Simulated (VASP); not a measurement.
Wanted: the native input for a VASP 6.6.1 run.

```yaml
Task: single point
Functional: r2SCAN
Potentials_or_basis: VASP PAW PBE potentials, release 64 (Mg_sv, O)
Cutoff: 920 eV
k_mesh: 12 × 12 × 12
Occupations: gaussian, width 0.05 eV
Spin: no spin polarisation
Dipole_correction: no
Further_INCAR_settings: ALGO = Normal; EDIFF = 1e-06; NBANDS = 18
```

Crystal: MgO2.

```
Mg O
1.0
     1.56464    0.90335    3.49398
    -1.56464    0.90335    3.49398
     0.00000   -1.80669    3.49398
Mg O
1 2
Direct
  0.00000 0.00000 0.00000
  0.42879 0.42879 0.42879
  0.57121 0.57121 0.57121
```

This cell differs from its parent crystal: strain -0.025 along x and y, +0.000 along z.

One way to write it, as run:

POSCAR

```
MgO2
1.0
    1.5646419906      0.9033464745      3.4939788749
   -1.5646419906      0.9033464745      3.4939788749
    0.0000000000     -1.8066929489      3.4939788749
Mg O
1 2
Direct
    0.0000000000      0.0000000000      0.0000000000
    0.4287860000      0.4287860000      0.4287860000
    0.5712140000      0.5712140000      0.5712140000
```

INCAR.step1

```
PREC = Accurate
ENCUT = 920
ISMEAR = 0
SIGMA = 0.05
LREAL = F
LASPH = T
NELM = 120
NBANDS = 18
GGA = PE
ALGO = Normal
EDIFF = 1E-5
LWAVE = T
LCHARG = F
GGA_COMPAT = F
```

INCAR.step2

```
PREC = Accurate
ENCUT = 920
EDIFF = 1E-6
ISMEAR = 0
SIGMA = 0.05
LREAL = F
LASPH = T
NELM = 120
ALGO = Normal
ISIF = 2
LWAVE = F
LCHARG = T
METAGGA = R2SCAN
LMIXTAU = T
LELF = T
LVHAR = T
NBANDS = 18
ISTART = 1
GGA_COMPAT = F
```

KPOINTS

```
regular mesh
0
Gamma
  12 12 12
```

Potentials or basis: VASP PAW PBE potentials, release 64 (Mg_sv, O).

Launch:

```sh
$ cat potpaw_PBE.64/Mg_sv/POTCAR potpaw_PBE.64/O/POTCAR > POTCAR
$ cp INCAR.step1 INCAR
$ mpirun -np 1 vasp_std > vasp.out
$ cp INCAR.step2 INCAR
$ mpirun -np 1 vasp_std > vasp.out
```

Results of the run:

```json
{
 "Pressure": "0.9 GPa",
 "Largest force": "0.378 eV/Å",
 "Band gap on the k mesh": "2.85 eV"
}
```

Caveat: the cell differs from its parent crystal (strain -0.025 along x and y, +0.000 along z); the stress differs along the axes, from -4 to 3 GPa; the PAW data sets were made with another functional, which shifts forces and pressure a little.

Run time: 10 min on 1 thread of AMD EPYC 9R45 96-Core Processor (Zen 5), on a shared host, peak memory 0.36 GiB.
